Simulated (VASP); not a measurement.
A run of VASP 6.6.1 is set up as follows.

File POSCAR:

```
BaF2
1.0
    0.0000000000      3.1307455606      3.1307455606
    3.1307455606      0.0000000000      3.1307455606
    3.1307455606      3.1307455606      0.0000000000
Ba F
1 2
Direct
    0.0000000000      0.0000000000      0.0000000000
    0.7500000000      0.7500000000      0.7500000000
    0.2500000000      0.2500000000      0.2500000000
```

File INCAR.step1:

```
  GGA = PE
  ISMEAR = 0
  SIGMA = 0.03
  LWAVE = F
  LCHARG = F
  NSW = 80
  PREC = Accurate
  LASPH = T
  LREAL = F
  ALGO = Normal
  EDIFF = 1E-7
  NELM = 120
  GGA_COMPAT = F
  IBRION = 2
  ISIF = 3
  EDIFFG = -0.002
  NELMIN = 4
  ENCUT = 840
  EFERMI = MIDGAP
  POTIM = 0.5
```

The input INCAR.step4:

```
  GGA = PE
  ISMEAR = 0
  SIGMA = 0.03
  LWAVE = F
  LCHARG = F
  PREC = Accurate
  LASPH = T
  LREAL = F
  ALGO = Normal
  EDIFF = 1E-7
  NELM = 120
  GGA_COMPAT = F
  ISIF = 2
  ENCUT = 840
  EFERMI = MIDGAP
```

The input KPOINTS:

```
Automatic mesh
0
Gamma
  8 8 8
  0 0 0
```

Potentials or basis: VASP PAW PBE potentials, release 64 (Ba_sv, F).

Command:

```bash
$ cat potpaw_PBE.64/Ba_sv/POTCAR potpaw_PBE.64/F/POTCAR > POTCAR
$ cp INCAR.step1 INCAR
$ cp POSCAR.step1 POSCAR
$ mpirun -np 1 vasp_std > vasp.out
$ cp CONTCAR POSCAR
$ mpirun -np 1 vasp_std > vasp.out
$ cp CONTCAR POSCAR
$ mpirun -np 1 vasp_std > vasp.out
$ cp CONTCAR POSCAR
$ cp INCAR.step4 INCAR
$ mpirun -np 1 vasp_std > vasp.out
```

Problem. What does it give for the space group after relaxing (to 0.1 Å)?

Solution. Fm-3m (No. 225).

Problem. Estimate the relaxed cell.

Solution. a = 4.446 Å, b = 4.446 Å, c = 4.446 Å, α = 60.00°, β = 60.00°, γ = 60.00°.

Problem. Estimate the relaxed volume.

Solution. 20.71 Å³/atom.

Final structure:
```
Ba F
1.0
     0.00000    3.14374    3.14374
     3.14374    0.00000    3.14374
     3.14374    3.14374    0.00000
Ba F
1 2
Direct
  0.00000 0.00000 0.00000
  0.75000 0.75000 0.75000
  0.25000 0.25000 0.25000
```

Caveat: spin-orbit coupling is left out, which moves the levels of the heavy elements. Zero-point motion and thermal expansion aren't in these numbers.

The PBE cell relaxation behind this (3 atoms in its input) took 5.8 min on one MPI rank of Intel Xeon Platinum 8488C (Sapphire Rapids). The host was shared with other jobs.
